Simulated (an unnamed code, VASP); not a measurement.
**AlGa2P3: VASP beside the unnamed code**

Contents of POSCAR:

```
AlGa2P3
1.0
   -1.9473321120      1.9473321120      8.2576619480
    1.9473321120     -1.9473321120      8.2576619480
    1.9473321120      1.9473321120     -8.2576619480
Al Ga P
1 2 3
Direct
    0.5000000000      0.5000000000      0.0000000000
    0.8333252402      0.8333252402      0.0000000000
    0.1666747598      0.1666747598      0.0000000000
    0.4170358245      0.9170358245      0.5000000000
    0.0829641755      0.5829641755      0.5000000000
    0.7500000000      0.2500000000      0.5000000000
```

Contents of INCAR.step1:

```
SYSTEM = AlGa2P3
ALGO     = Normal         ! electronic algorithm
EDIFF    = 1E-4           ! SCF threshold, eV
ENCUT    = 520            ! plane-wave cutoff, eV
GGA      = PE             ! functional
ISMEAR   = 0              ! smearing method
LASPH    = .True.         ! aspherical terms in the spheres
LCHARG   = .False.        ! write CHGCAR
LREAL    = .False.        ! projectors in reciprocal space
LWAVE    = .True.         ! write WAVECAR
NBANDS   = 31             ! bands
NELM     = 80             ! most SCF steps
PREC     = Accurate       ! precision mode
SIGMA    = 0.02           ! smearing width, eV
```

The input INCAR.step2:

```
SYSTEM = AlGa2P3
ALGO     = Normal         ! electronic algorithm
EDIFF    = 1E-6           ! SCF threshold, eV
ENCUT    = 520            ! plane-wave cutoff, eV
ISIF     = 2              ! what is computed and relaxed
ISMEAR   = 0              ! smearing method
ISTART   = 1            
LASPH    = .True.         ! aspherical terms in the spheres
LCHARG   = .False.        ! write CHGCAR
LMIXTAU  = .True.       
LREAL    = .False.        ! projectors in reciprocal space
LWAVE    = .False.        ! write WAVECAR
METAGGA  = R2SCAN         ! meta-GGA
NBANDS   = 31             ! bands
NELM     = 80             ! most SCF steps
PREC     = Accurate       ! precision mode
SIGMA    = 0.02           ! smearing width, eV
```

KPOINTS

```
k-points
0
Gamma
  10 10 10
  0 0 0
```

Input for the unnamed code:

```yaml
crystal:
  lattice:
    - [-1.947332112, 1.947332112, 8.257661948]
    - [1.947332112, -1.947332112, 8.257661948]
    - [1.947332112, 1.947332112, -8.257661948]
  atoms:
    - { symbol: Al, position: [0.5, 0.5, 0.0] }
    - { symbol: Ga, position: [0.8333252402, 0.8333252402, 0.0] }
    - { symbol: Ga, position: [0.1666747598, 0.1666747598, 0.0] }
    - { symbol: P, position: [0.4170358245, 0.9170358245, 0.5] }
    - { symbol: P, position: [0.0829641755, 0.5829641755, 0.5] }
    - { symbol: P, position: [0.75, 0.25, 0.5] }
basis:
  ecutwfc: 500
kpoints:
  mp_grid: { grid: [10, 10, 10] }
  band_path:
    path:
      - [[0.0, 0.0, 0.0], [0.0, 0.0, 0.5], [0.25, 0.25, 0.25], [0.0, 0.5, 0.0], [0.0, 0.0, 0.0], [0.5, 0.5, -0.5], [0.26390291, 0.73609709, -0.26390291]]
      - [[-0.26390291, 0.26390291, 0.26390291], [0.0, 0.0, 0.0]]
      - [[0.0, 0.0, 0.5], [-0.02780583, 0.02780583, 0.5]]
      - [[0.5, 0.5, -0.02780583], [0.5, 0.5, -0.5]]
    npoints: 14
hamiltonian:
  xc: r2scan
scf:
  occupations: { method: gaussian, width: 0.02 }
  n_extra_bands: 15
output:
  forces: true
  stress: true
  eigenvalues: true
  populations: true
  dos: { projected: true, de: 0.02, nscf_kmesh: { grid: [15, 15, 15] } }
  bader: true
  write_density: true
  write_potential: true
  elf: true
  volumetric_format: npy
```

Alike in both runs: task single point; functional r2SCAN; k mesh 10 × 10 × 10; occupations gaussian, width 0.02 eV; no spin polarisation.

|  | VASP | unnamed code |
| --- | --- | --- |
| version | VASP 6.6.1 | unnamed code |
| potentials or method | VASP PAW PBE potentials, release 64 (Al, Ga_d, P) | scalar-relativistic, plane waves, PAW |
| plane-wave cutoff (eV) | 520 | 500 |
| valence electrons in the cell | 44 | 44 |

The unnamed code gave:

```
gap on the k mesh at the Fermi level (eV) : 1.95
least direct gap on the mesh (eV)         : 2.11
pressure (GPa)                            : -2.1
rms of the force components (eV/Å)        : 0.025
```

Q: Which values does VASP return?

A: gap on the k mesh at the Fermi level (eV): 1.95; least direct gap on the mesh (eV): 2.12; pressure (GPa): -2.2; rms of the force components (eV/Å): 0.016.

VASP's potentials were made for PBE, not for r2SCAN. Atom by atom the forces differ by 0.009 eV/Å (rms over components). With one functional, cell and mesh, what is left measures potentials, basis and numerics.

Time and hardware:

- unnamed code: 199 s of wall time on 1 thread of an AMD EPYC 9R45 (Zen 5), started by `dft run input.yaml --threads 1 --pin off --max-ram 2560MiB --backend cpu --events-out ev --progress --plain --runs-dir out`.

Each time is that of a single run on a host shared with other jobs, which can slow it. A run may also have computed things that aren't shown. The unnamed code was a development build. These times show the scale of the cost.
